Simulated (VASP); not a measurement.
# GaBiH2 in VASP: single point with PBE+D3(BJ)

Aim: the single point of GaBiH2 with PBE+D3(BJ).

Everything below comes from runs of VASP 6.6.1. Logs are shortened: lines on timing, memory, paths and dates and some standing lists are left out, and cuts for length are marked.

## (1) The cell of the first run

The cell holds a slab with vacuum, 4 atoms: a = 4.537 Å, b = 4.537 Å, c = 25.858 Å, α = 90.00°, β = 90.00°, γ = 120.00°.

## (2) Single point, PBE+D3(BJ)

The input, INCAR:

```
PREC = Accurate
ENCUT = 400
EDIFF = 1E-6
ISMEAR = 0
SIGMA = 0.05
LREAL = False
LASPH = True
NELM = 120
ALGO = Normal
ISIF = 2
LWAVE = False
LCHARG = False
LDIPOL = True
IDIPOL = 3
DIPOL = 0.5 0.5 0.257
GGA = PE
IVDW = 12
NBANDS = 23
GGA_COMPAT = False
NELMDL = -8
```

The input, KPOINTS:

```
Automatic mesh
0
Gamma
  6 6 1
```

The input, POSCAR:

```
GaBiH2
1.0
    4.5372803780      0.0000000000      0.0000000000
   -2.2686401890      3.9294000714      0.0000000000
    0.0000000000      0.0000000000     25.8582420461
Ga Bi H
1 1 2
Direct
    0.3333333333      0.6666666667      0.2748435899
    0.6666666667      0.3333333333      0.2433009411
    0.3333333333      0.6666666667      0.3356423460
    0.6666666667      0.3333333333      0.1740257513
```

Potentials or basis: VASP PAW PBE potentials, release 64 (Ga_d, Bi_d, H).

Command:

```bash
$ cat potpaw_PBE.64/Ga_d/POTCAR potpaw_PBE.64/Bi_d/POTCAR potpaw_PBE.64/H/POTCAR > POTCAR
$ mpirun -np 1 vasp_std > vasp.out
```

OUTCAR:

```text
PREC = Accurate
   ENCUT = 400
   EDIFF = 1E-6
   ISMEAR = 0
   LREAL = False
   LASPH = True
   NELM = 120
   ISIF = 2
   GGA = PE
   IVDW = 12
   NELMDL = -8
 IVDW          = 12

 ion  position               nearest neighbor table
   1  0.333  0.667  0.275-   3 1.57   2 2.74   2 2.74   2 2.74
   2  0.667  0.333  0.243-   4 1.79   1 2.74   1 2.74   1 2.74
   3  0.333  0.667  0.336-   1 1.57
   4  0.667  0.333  0.174-   2 1.79

  LATTYP: Found a hexagonal cell.
 ALAT       =     4.5372803780
 C/A-ratio  =     5.6990619693

  Lattice vectors:

 A1 = (   4.5372803780,   0.0000000000,   0.0000000000)
 A2 = (  -2.2686401890,   3.9294000714,   0.0000000000)
 A3 = (   0.0000000000,   0.0000000000,  25.8582420461)

Analysis of symmetry for initial positions (statically):
=====================================================================
 Subroutine PRICEL returns:
 Original cell was already a primitive cell.

 Routine SETGRP: Setting up the symmetry group for a
 hexagonal supercell.

 Subroutine GETGRP returns: Found  6 space group operations
 (whereof  6 operations were pure point group operations)
 out of a pool of 24 trial point group operations.

The static configuration has the point symmetry C_3v.

Analysis of symmetry for dynamics (positions and initial velocities):
=====================================================================
 Subroutine PRICEL returns:
 Original cell was already a primitive cell.

 Routine SETGRP: Setting up the symmetry group for a
 hexagonal supercell.

 Subroutine GETGRP returns: Found  6 space group operations
 (whereof  6 operations were pure point group operations)
 out of a pool of 24 trial point group operations.

The dynamic configuration has the point symmetry C_3v.

 Subroutine INISYM returns: Found  6 space group operations
 (whereof  6 operations are pure point group operations),
 and found     1 'primitive' translations

----------------------------------------------------------------------------------------

                                     Primitive cell

  volume of cell :     461.0212

  direct lattice vectors                    reciprocal lattice vectors
     4.537280378  0.000000000  0.000000000     0.220396342  0.127245888  0.000000000
    -2.268640189  3.929400071  0.000000000     0.000000000  0.254491775  0.000000000
     0.000000000  0.000000000 25.858242046     0.000000000  0.000000000  0.038672389

  length of vectors
     4.537280378  4.537280378 25.858242046     0.254491775  0.254491775  0.038672389

  position of ions in fractional coordinates (direct lattice)
     0.333333333  0.666666667  0.274843590
     0.666666667  0.333333333  0.243300941
     0.333333333  0.666666667  0.335642346
     0.666666667  0.333333333  0.174025751

  ion indices of the primitive-cell ions
   primitive index   ion index
                 1           1
                 2           2
                 3           3
                 4           4

----------------------------------------------------------------------------------------

 KPOINTS: Automatic mesh

Automatic generation of k-mesh.
 Grid dimensions read from file:
 generate k-points for:    6    6    1

 Generating k-lattice:

  Cartesian coordinates                     Fractional coordinates (reciprocal lattice)
     0.036732724  0.021207648  0.000000000     0.166666667  0.000000000  0.000000000
     0.000000000  0.042415296  0.000000000     0.000000000  0.166666667  0.000000000
     0.000000000  0.000000000  0.038672389     0.000000000  0.000000000  1.000000000

  Length of vectors
     0.042415296  0.042415296  0.038672389

  Shift w.r.t. Gamma in fractional coordinates (k-lattice)
     0.000000000  0.000000000  0.000000000

 Subroutine IBZKPT returns following result:
 ===========================================

 Found      7 irreducible k-points:

 Following reciprocal coordinates:
            Coordinates               Weight
  0.000000  0.000000  0.000000      1.000000
  0.166667  0.000000  0.000000      6.000000
  0.333333 -0.000000  0.000000      6.000000
  0.500000 -0.000000  0.000000      3.000000
  0.166667  0.166667  0.000000      6.000000
  0.333333  0.166667  0.000000     12.000000
  0.333333  0.333333  0.000000      2.000000
   k-points           NKPTS =      7   k-points in BZ     NKDIM =      7   number of bands    NBANDS=     23
   number of dos      NEDOS =    301   number of ions     NIONS =      4
   total plane-waves  NPLWV = 162000
   dimension x,y,z NGX =    30 NGY =   30 NGZ =  180
   dimension x,y,z NGXF=    60 NGYF=   60 NGZF=  360
   ions per type =               1   1   2
   NGX,Y,Z   is equivalent  to a cutoff of  10.99, 10.99, 11.57 a.u.
   NGXF,Y,Z  is equivalent  to a cutoff of  21.98, 21.98, 23.14 a.u.
 SYSTEM =  unknown system
   PREC   = accura    normal or accurate (medium, high low for compatibility)
   ISTART =      0    job   : 0-new  1-cont  2-samecut
   ICHARG =      2    charge: 1-file 2-atom 10-const
   ISPIN  =      1    spin polarized calculation?
   LNONCOLLINEAR =      F non collinear calculations
   LSORBIT =      F    spin-orbit coupling
   LASPH  =      T    aspherical Exc in radial PAW
   ENCUT  =  400.0 eV  29.40 Ry    5.42 a.u.   7.40  7.40 42.17*2*pi/ulx,y,z
   NELM   =    120;   NELMIN=  2; NELMDL= -8     # of ELM steps
   EDIFF  = 0.1E-05   stopping-criterion for ELM
   LREAL  =      F    real-space projection
   EDIFFG = 0.1E-04   stopping-criterion for IOM
   NSW    =      0    number of steps for IOM
   IBRION =     -1    ionic relax: 0-MD 1-quasi-New 2-CG
   NFREE  =      0    steps in history (QN), initial steepest desc. (CG)
   ISIF   =      2    stress and relaxation
   ISYM   =      2    0-nonsym 1-usesym 2-fastsym
   POTIM  = 0.5000    time-step for ionic-motion
   TEBEG  =    0.0;   TEEND  =   0.0 temperature during run
   PSTRESS=    0.0 pullay stress
   NELECT =      30.0000    total number of electrons
   NUPDOWN=      -1.0000    fix difference up-down
   EMIN   =  10.00;   EMAX   =-10.00  energy-range for DOS
   EFERMI =   0.00;   METHOD = LEGACY
   ISMEAR =     0;   SIGMA  =   0.05  broadening in eV -4-tet -1-fermi 0-gaus
   EFERMI_NEDOS =   21; number of points for ismear=-14 and -15
   IALGO  =     38    algorithm
   IMIX   =      4    mixing-type and parameters
     AMIX     =   0.40;   BMIX     =  1.00
     AMIX_MAG =   1.60;   BMIX_MAG =  1.00
  volume/ion in A,a.u.               =     115.26       777.78
  Fermi-wavevector in a.u.,A,eV,Ry     =   0.658479  1.244344  5.899404  0.433594
  Thomas-Fermi vector in A             =   1.730313
   LORBIT       =      0    0 simple, 1 ext, 2 COOP (PROOUT), +10 PAW based schemes
   GGA     = PE    functional components
   LHFCALC =     F    Hartree Fock is set to
   AEXX    =    0.0000 exact exchange contribution
   IVDW    =    12    specifies the selected vdW correction
   LEPSILON=     F    determine dielectric tensor
   LRPA    =     F    only Hartree local field effects (RPA)
 non-spin polarized calculation
 Gauss-broadening in eV      SIGMA  =   0.05
  energy-cutoff  :      400.00
  volume of cell :      461.02
 maximum number of plane-waves:      8407
 NGX is ok and might be reduce to    30
   NGX = 15   NGY = 15   NGZ = 85

 number of electron      29.9999981 magnetization

 dipolmoment           0.000000      0.000000      0.044724 electrons x Angstroem

 Free energy of the ion-electron system (eV)
  ---------------------------------------------------
  ext. energy  EPLUGINS =         0.00000000
  ---------------------------------------------------
  free energy    TOTEN  =       -12.55533059 eV

  energy without entropy =      -12.55533018  energy(sigma->0) =      -12.55533039

 E-fermi :  -3.5256     XC(G=0):  -1.9197

 val. band max:       -3.6748570545   @ k =   0.0000   0.0000   0.0000
 cond. band min:      -3.3819176215   @ k =   0.0000   0.0000   0.0000
 fundamental gap:      0.2929394330
 Fermi energy:        -3.5255782476

 k-point     1 :       0.0000    0.0000    0.0000
  band No.  band energies     occupation
      1     -25.8861      2.00000
      2     -25.8103      2.00000
      3     -25.8103      2.00000
      4     -25.7808      2.00000
      5     -25.7808      2.00000
      6     -18.1099      2.00000
[... 15 lines left out ...]
     22       1.4613      0.00000
     23       2.0813      0.00000

 k-point     2 :       0.1667    0.0000    0.0000
  band No.  band energies     occupation
      1     -25.8847      2.00000
      2     -25.8114      2.00000
      3     -25.8096      2.00000
      4     -25.7811      2.00000
      5     -25.7791      2.00000
      6     -18.1225      2.00000
[... 15 lines left out ...]
     22       1.6559      0.00000
     23       2.2503      0.00000

 k-point     3 :       0.3333   -0.0000    0.0000
  band No.  band energies     occupation
      1     -25.8821      2.00000
      2     -25.8135      2.00000
      3     -25.8083      2.00000
      4     -25.7816      2.00000
      5     -25.7753      2.00000
      6     -18.1373      2.00000
[... 15 lines left out ...]
     22       2.6227      0.00000
     23       2.9100      0.00000

 k-point     4 :       0.5000   -0.0000    0.0000
  band No.  band energies     occupation
      1     -25.8808      2.00000
      2     -25.8146      2.00000
      3     -25.8078      2.00000
      4     -25.7819      2.00000
      5     -25.7733      2.00000
      6     -18.1434      2.00000
[... 15 lines left out ...]
     22       3.4996      0.00000
     23       3.5465      0.00000

 k-point     5 :       0.1667    0.1667    0.0000
  band No.  band energies     occupation
      1     -25.8827      2.00000
      2     -25.8126      2.00000
      3     -25.8089      2.00000
      4     -25.7810      2.00000
      5     -25.7768      2.00000
      6     -18.1341      2.00000
[... 15 lines left out ...]
     22       2.2395      0.00000
     23       2.7543      0.00000

 k-point     6 :       0.3333    0.1667    0.0000
  band No.  band energies     occupation
      1     -25.8806      2.00000
      2     -25.8137      2.00000
      3     -25.8086      2.00000
      4     -25.7806      2.00000
      5     -25.7749      2.00000
      6     -18.1435      2.00000
[... 15 lines left out ...]
     22       3.0713      0.00000
     23       3.3601      0.00000

 k-point     7 :       0.3333    0.3333    0.0000
  band No.  band energies     occupation
      1     -25.8798      2.00000
      2     -25.8129      2.00000
      3     -25.8096      2.00000
      4     -25.7775      2.00000
      5     -25.7773      2.00000
      6     -18.1464      2.00000
[... 15 lines left out ...]
     22       3.5181      0.00000
     23       3.6444      0.00000

------------------------ aborting loop because EDIFF is reached ----------------------------------------

 vacuum level on the upper side and lower side of the slab       (xc-potential included)         0.215        -0.230

 Edisp (eV)   -0.35299

 E8    (eV) :    -0.1673

  FORCE on cell =-STRESS in cart. coord.  units (eV):
  Direction    XX          YY          ZZ          XY          YZ          ZX
  --------------------------------------------------------------------------------------
  -------------------------------------------------------------------------------------
  Total      -0.14275    -0.14275    -0.22256    -0.00000    -0.00000    -0.00000
  in kB      -0.49608    -0.49608    -0.77345    -0.00000    -0.00000    -0.00000
  external pressure =       -0.59 kB  Pullay stress =        0.00 kB

 VOLUME and BASIS-vectors are now :
 -----------------------------------------------------------------------------
  energy-cutoff  :      400.00
  volume of cell :      461.02
      direct lattice vectors                 reciprocal lattice vectors
     4.537280378  0.000000000  0.000000000     0.220396342  0.127245888  0.000000000
    -2.268640189  3.929400071  0.000000000     0.000000000  0.254491775  0.000000000
     0.000000000  0.000000000 25.858242046     0.000000000  0.000000000  0.038672389

 POSITION                                       TOTAL-FORCE (eV/Angst)
 -----------------------------------------------------------------------------------
     -0.00000      2.61960      7.10697        -0.000000      0.000000      0.022814
      2.26864      1.30980      6.29133         0.000000     -0.000000     -0.006989
     -0.00000      2.61960      8.67912         0.000000     -0.000000     -0.022039
      2.26864      1.30980      4.50000         0.000000     -0.000000      0.006213
 -----------------------------------------------------------------------------------
    total drift:                                0.000001     -0.000001      0.001313

  FREE ENERGIE OF THE ION-ELECTRON SYSTEM (eV)
  ---------------------------------------------------
  free  energy   TOTEN  =       -12.9083206047 eV

  energy  without entropy=      -12.9083201902  energy(sigma->0) =      -12.90832040

 vacuum level on the upper side and lower side of the slab         1.549         1.093
```

Wall time 1.7 min (1 thread of Intel Xeon 8481C, shared host); peak memory 0.44 GiB.

Results:

| Property | Result |
| --- | --- |
| Free energy | -12.9083 eV |
| Largest force | 0.023 eV/Å |
| Band gap on the k mesh | 0.29 eV |
| Dispersion energy per atom | -0.088 eV |

Forces on the atoms (eV/Å):
```
Ga   0.000  0.000  0.023
Bi   0.000  0.000 -0.007
H    0.000  0.000 -0.022
H    0.000  0.000  0.006
```

Levels at points of the mesh, in eV from the valence-band top:
```tsv
k point	band 12	band 13	band 14	band 15	band 16	band 17	band 18	band 19
(0.00, 0.00, 0.00)	-5.45	-2.38	0.00	0.00	0.29	3.43	4.01	4.01
(0.50, 0.00, 0.00)	-6.23	-3.35	-2.22	-1.22	1.67	3.37	4.43	6.09
```

Caveat: spin-orbit coupling is left out, which moves the levels of the heavy elements.
